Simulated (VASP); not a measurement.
# TiTe2 (P-6m2) in VASP: single point with PBE

Aim: the single point of TiTe2 with PBE.

Program: VASP 6.6.1. These are calculated values, not measurements. Logs are shortened: lines on timing, memory, paths and dates and some standing lists are left out, and cuts for length are marked.

## 1. The cell of the first run

The structure is hexagonal, space group P-6m2 (No. 187). Conventional cell: a = 4.972 Å, b = 4.972 Å, c = 9.364 Å, α = 90.00°, β = 90.00°, γ = 120.00°. Within 3.2 Å of Ti (site symmetry 3m) lie 1 Ti at 2.41 Å and 3 Te at 2.91 Å. Within 3.8 Å of Te (site symmetry -6m2) lie 5 Te at 2.87 to 3.03 Å. Within 3.8 Å of Te (site symmetry 3m) lie 3 Ti at 2.91 Å and 2 Te at 3.03 to 3.31 Å. Te (site symmetry -6m2) has 3 Te at 2.87 Å and 2 Ti at 3.48 Å within 3.8 Å.

The cell was generated, and may not be a known phase.

## 2. Single point, PBE, collinear spin

The input, INCAR:

```
ALGO     = Normal         # electronic algorithm
EDIFF    = 1E-6           # SCF threshold, eV
ENCUT    = 520            # plane-wave cutoff, eV
GGA      = PE             # functional
ISIF     = 2              # what is computed and relaxed
ISMEAR   = 0              # smearing method
ISPIN    = 2              # spin polarisation
KPAR     = 4            
LASPH    = True           # aspherical terms in the spheres
LCHARG   = False          # write CHGCAR
LMAXMIX  = 4              # l up to which the mixer works
LORBIT   = 11             # projections on sites
LREAL    = False          # projectors in reciprocal space
LWAVE    = False          # write WAVECAR
MAGMOM   = 0.66 0.66 0 0 0 0 # initial moments
NBANDS   = 37             # bands
NELM     = 150            # most SCF steps
PREC     = Accurate       # precision mode
SIGMA    = 0.1            # smearing width, eV
```

The input, KPOINTS:

```
k-points
0
Gamma
  12 12 4
```

The input, POSCAR:

```
TiTe2
1.0
    4.9718832689      0.0000000000      0.0000000000
   -2.4859416345      4.3057772155      0.0000000000
    0.0000000000      0.0000000000      9.3643702407
Ti Te
2 4
Direct
    0.0000000000      0.0000000000      0.3714826117
    0.0000000000      0.0000000000      0.6285173883
    0.6666666667      0.3333333333      0.0000000000
    0.6666666667      0.3333333333      0.3231979546
    0.6666666667      0.3333333333      0.6768020454
    0.0000000000      0.0000000000      0.0000000000
```

Potentials or basis: VASP PAW PBE potentials, release 64 (Ti_sv, Te).

Launch:

```console
cat potpaw_PBE.64/Ti_sv/POTCAR potpaw_PBE.64/Te/POTCAR > POTCAR
mpirun -np 4 vasp_std > vasp.out
```

OUTCAR:

```text
EDIFF = 1E-6
   ENCUT = 520
   GGA = PE
   ISIF = 2
   ISMEAR = 0
   ISPIN = 2
   LASPH = True
   LORBIT = 11
   LREAL = False
   NELM = 150
   PREC = Accurate

 ion  position               nearest neighbor table
   1  0.000  0.000  0.371-   2 2.41   4 2.91   4 2.91   4 2.91
   2  0.000  0.000  0.629-   1 2.41   5 2.91   5 2.91   5 2.91
   3  0.667  0.333  0.000-   6 2.87   6 2.87   6 2.87   4 3.03   5 3.03
   4  0.667  0.333  0.323-   1 2.91   1 2.91   1 2.91   3 3.03   5 3.31
   5  0.667  0.333  0.677-   2 2.91   2 2.91   2 2.91   3 3.03   4 3.31
   6  0.000  0.000  0.000-   3 2.87   3 2.87   3 2.87

  LATTYP: Found a hexagonal cell.
 ALAT       =     4.9718832689
 C/A-ratio  =     1.8834654263

  Lattice vectors:

 A1 = (   4.9718832689,   0.0000000000,   0.0000000000)
 A2 = (  -2.4859416345,   4.3057772155,   0.0000000000)
 A3 = (   0.0000000000,   0.0000000000,   9.3643702407)

Analysis of symmetry for initial positions (statically):
=====================================================================
 Subroutine PRICEL returns:
 Original cell was already a primitive cell.

 Routine SETGRP: Setting up the symmetry group for a
 hexagonal supercell.

 Subroutine GETGRP returns: Found 12 space group operations
 (whereof 12 operations were pure point group operations)
 out of a pool of 24 trial point group operations.

The static configuration has the point symmetry D_3h.

Analysis of symmetry for dynamics (positions and initial velocities):
=====================================================================
 Subroutine PRICEL returns:
 Original cell was already a primitive cell.

 Routine SETGRP: Setting up the symmetry group for a
 hexagonal supercell.

 Subroutine GETGRP returns: Found 12 space group operations
 (whereof 12 operations were pure point group operations)
 out of a pool of 24 trial point group operations.

The dynamic configuration has the point symmetry D_3h.

Analysis of structural, dynamic, and magnetic symmetry:
=====================================================================
 Subroutine PRICEL returns:
 Original cell was already a primitive cell.

 Routine SETGRP: Setting up the symmetry group for a
 hexagonal supercell.

 Subroutine GETGRP returns: Found 12 space group operations
 (whereof 12 operations were pure point group operations)
 out of a pool of 24 trial point group operations.

The overall configuration has the point symmetry D_3h.

 Subroutine INISYM returns: Found 12 space group operations
 (whereof 12 operations are pure point group operations),
 and found     1 'primitive' translations

[... 143 lines left out ...]
 Free energy of the ion-electron system (eV)
  ---------------------------------------------------
  ext. energy  EPLUGINS =         0.00000000
  ---------------------------------------------------
  free energy    TOTEN  =       -26.73700468 eV

  energy without entropy =      -26.70826443  energy(sigma->0) =      -26.72263455

 E-fermi :   5.3296     XC(G=0):  -8.6800

 val. band max:        5.3237323273   @ k =   0.2500   0.2500   0.0000
 cond. band min:       5.3354422954   @ k =   0.2500   0.0833   0.5000
 fundamental gap:      0.0117099681
 Fermi energy:         5.3295733348

 spin component 1

 k-point     1 :       0.0000    0.0000    0.0000
  band No.  band energies     occupation
      1     -52.3698      1.00000
      2     -52.2140      1.00000
      3     -28.8504      1.00000
      4     -28.7337      1.00000
      5     -28.7337      1.00000
      6     -28.6230      1.00000
[... 925 lines left out ...]
     35       7.8301      0.00000
     36       8.7218      0.00000

 [... further k-points ...]

 spin component 2

 k-point     1 :       0.0000    0.0000    0.0000
  band No.  band energies     occupation
      1     -51.5024      1.00000
      2     -51.3579      1.00000
      3     -27.9364      1.00000
      4     -27.9364      1.00000
      5     -27.8312      1.00000
      6     -27.8312      1.00000
[... 925 lines left out ...]
     35       8.3675      0.00000
     36       9.0914      0.00000

 [... further k-points ...]

 [bands above 36 left out]

------------------------ aborting loop because EDIFF is reached ----------------------------------------

  FORCE on cell =-STRESS in cart. coord.  units (eV):
  Direction    XX          YY          ZZ          XY          YZ          ZX
  --------------------------------------------------------------------------------------
  -------------------------------------------------------------------------------------
  Total        0.0043651      0.0043651      0.1066222     -0.0000000      0.0000000      0.0000000
  in kB        0.0348861      0.0348861      0.8521329     -0.0000000      0.0000000      0.0000000
  external PRESSURE =       0.3073017 kB  Pullay stress =       0.0000000 kB

 VOLUME and BASIS-vectors are now :
 -----------------------------------------------------------------------------
  energy-cutoff  :      520.00
  volume of cell :      200.47
      direct lattice vectors                 reciprocal lattice vectors
     4.971883269  0.000000000  0.000000000     0.201131029  0.116123054  0.000000000
    -2.485941635  4.305777216  0.000000000     0.000000000  0.232246108  0.000000000
     0.000000000  0.000000000  9.364370241     0.000000000  0.000000000  0.106787747

 POSITION                                       TOTAL-FORCE (eV/Angst)
 -----------------------------------------------------------------------------------
      0.00000      0.00000      3.47870         0.000000      0.000000     -0.046937
      0.00000      0.00000      5.88567         0.000000      0.000000      0.046937
      2.48594      1.43526      0.00000        -0.000000      0.000000      0.000000
      2.48594      1.43526      3.02655        -0.000000     -0.000000     -0.008031
      2.48594      1.43526      6.33782        -0.000000      0.000000      0.008031
      0.00000      0.00000      0.00000         0.000000     -0.000000      0.000000
 -----------------------------------------------------------------------------------
    total drift:                               -0.000001      0.000000      0.000000

  FREE ENERGIE OF THE ION-ELECTRON SYSTEM (eV)
  ---------------------------------------------------
  free  energy   TOTEN  =       -26.7370046767 eV

  energy  without entropy=      -26.7082644272  energy(sigma->0) =      -26.72263455

 total charge

# of ion       s       p       d       tot
------------------------------------------
    1        2.156   6.031   2.013  10.200
    2        2.156   6.031   2.013  10.200
    3        1.448   1.806   0.080   3.334
    4        1.364   1.996   0.036   3.396
    5        1.364   1.996   0.036   3.396
    6        1.421   1.883   0.053   3.357
--------------------------------------------------
tot          9.909  19.743   4.231  33.884

 magnetization (x)

# of ion       s       p       d       tot
------------------------------------------
    1        0.045   0.029   0.882   0.956
    2        0.045   0.029   0.882   0.956
    3       -0.000  -0.023   0.001  -0.023
    4       -0.003  -0.031   0.004  -0.031
    5       -0.003  -0.031   0.004  -0.031
    6        0.003   0.005   0.000   0.008
--------------------------------------------------
tot          0.086  -0.024   1.773   1.836
```

Run time: 6.2 min. Hardware: 4 MPI ranks of Oxide Virtual Turin-like, shared host; peak memory 0.8 GiB.

Results:

- Free energy: -26.7370 eV
- Pressure: 0.0 GPa
- Largest force: 0.047 eV/Å
- Net moment: 2.35 μB per cell
- Site moments: Ti +0.96; Te -0.02, -0.03, +0.01 (each value once) μB
- Valence electrons inside the program's atomic spheres: Ti 10.20; Te 3.33, 3.40, 3.36 (each value once)

Forces on the atoms (eV/Å):
```
Ti   0.000  0.000 -0.047
Ti   0.000  0.000  0.047
Te   0.000  0.000  0.000
Te   0.000  0.000 -0.008
Te   0.000  0.000  0.008
Te   0.000  0.000  0.000
```

Levels at points of the mesh, in eV from the Fermi level:
Spin up:
| k point | band 21 | band 22 | band 23 | band 24 | band 25 | band 26 | band 27 | band 28 | band 29 | band 30 |
| --- | --- | --- | --- | --- | --- | --- | --- | --- | --- | --- |
| (0.00, 0.00, 0.00) | -1.44 | -1.42 | -0.87 | -0.87 | -0.25 | -0.25 | 0.65 | 0.96 | 0.96 | 1.32 |
| (0.50, 0.00, 0.00) | -1.95 | -1.29 | -0.94 | -0.61 | -0.11 | 0.19 | 0.36 | 0.62 | 1.33 | 1.35 |
| (0.00, 0.00, 0.50) | -0.88 | -0.88 | -0.87 | -0.62 | -0.28 | -0.28 | 0.29 | 0.88 | 1.12 | 1.12 |
| (0.50, 0.00, 0.50) | -1.13 | -0.99 | -0.83 | -0.61 | -0.34 | 0.16 | 0.53 | 0.68 | 0.68 | 1.17 |
Spin down:
```tsv
k point	band 21	band 22	band 23	band 24	band 25	band 26
(0.00, 0.00, 0.00)	-1.38	-0.32	-0.32	0.09	0.09	0.10
(0.50, 0.00, 0.00)	-1.85	-0.07	-0.02	0.40	0.56	0.86
(0.00, 0.00, 0.50)	-0.77	-0.27	-0.27	-0.01	-0.01	0.26
(0.50, 0.00, 0.50)	-0.53	-0.51	-0.14	0.23	0.65	0.83
```

Caveat: spin-orbit coupling is left out, which moves the levels of the heavy elements.
